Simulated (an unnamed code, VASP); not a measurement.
## One calculation of Ca, two programs

The input INCAR:

```
SYSTEM = Ca
ALGO = Normal
EDIFF = 1E-6
ENCUT = 520
GGA = CA
ISIF = 2
ISMEAR = -1
LASPH = .TRUE.
LCHARG = .TRUE.
LELF = .TRUE.
LREAL = .FALSE.
LVHAR = .TRUE.
LWAVE = .FALSE.
NBANDS = 17
NELM = 100
PREC = Accurate
SIGMA = 0.05
```

Contents of KPOINTS:

```
k-points
0
G
  12 12 6
  0 0 0
```

File POSCAR:

```
Ca
1.0
    3.3019063194      0.0000000000      0.0000000000
   -1.6509531597      2.8595347535      0.0000000000
    0.0000000000      0.0000000000      5.5108383390
Ca
2
Direct
    0.3333333333      0.6666666667      0.2500000000
    0.6666666667      0.3333333333      0.7500000000
```

Input for the unnamed code:

```yaml
crystal:
  lattice:
    - [3.3019063194, 0.0, 0.0]
    - [-1.6509531597, 2.8595347535, 0.0]
    - [0.0, 0.0, 5.510838339]
  atoms:
    - { symbol: Ca, position: [0.3333333333, 0.6666666667, 0.25] }
    - { symbol: Ca, position: [0.6666666667, 0.3333333333, 0.75] }
kpoints:
  mp_grid: { grid: [12, 12, 6] }
scf:
  occupations: { method: fermi_dirac, width: 0.05 }
hamiltonian:
  xc: lda
  pseudopotentials: { kind: all_electron, lapw: { basis_error: 0.001 } }
output:
  forces: true
  stress: true
  eigenvalues: true
  populations: true
```

Change from the starting cell: volume scaled by 0.68, LAPW.

Alike in both runs: task single point; functional LDA; k mesh 12 × 12 × 6; occupations fermi-dirac, width 0.05 eV; no spin polarisation.

|  | VASP | unnamed code |
| --- | --- | --- |
| version | VASP 6.6.1 | unnamed code |
| potentials or method | VASP PAW LDA potentials, release 64 (Ca_sv), cutoff 520 eV | all-electron LAPW, scalar-relativistic |

```tsv
	VASP	unnamed code	unnamed code less VASP
pressure (GPa)	12.9	12.8	-0.04
traceless stress, the component that is largest in VASP (GPa)	0.07	0.08	+0.008
```

LDA's correlation is that of Perdew and Zunger in VASP and of Perdew and Wang (1992) in the unnamed code. The unnamed code ran all-electron here, and VASP with PAW potentials.

Time and hardware:

- unnamed code: 7.7 s of wall time on 1 thread of an Arm Neoverse V1, started by `dft run input.yaml --threads 1 --pin off --max-ram 2048MiB --backend cpu --events-out ev --progress --plain --runs-dir out`.

Each time is that of a single run on a host shared with other jobs, which can slow it. A run may also have computed things that aren't shown. The unnamed code was a development build. These times show the scale of the cost.
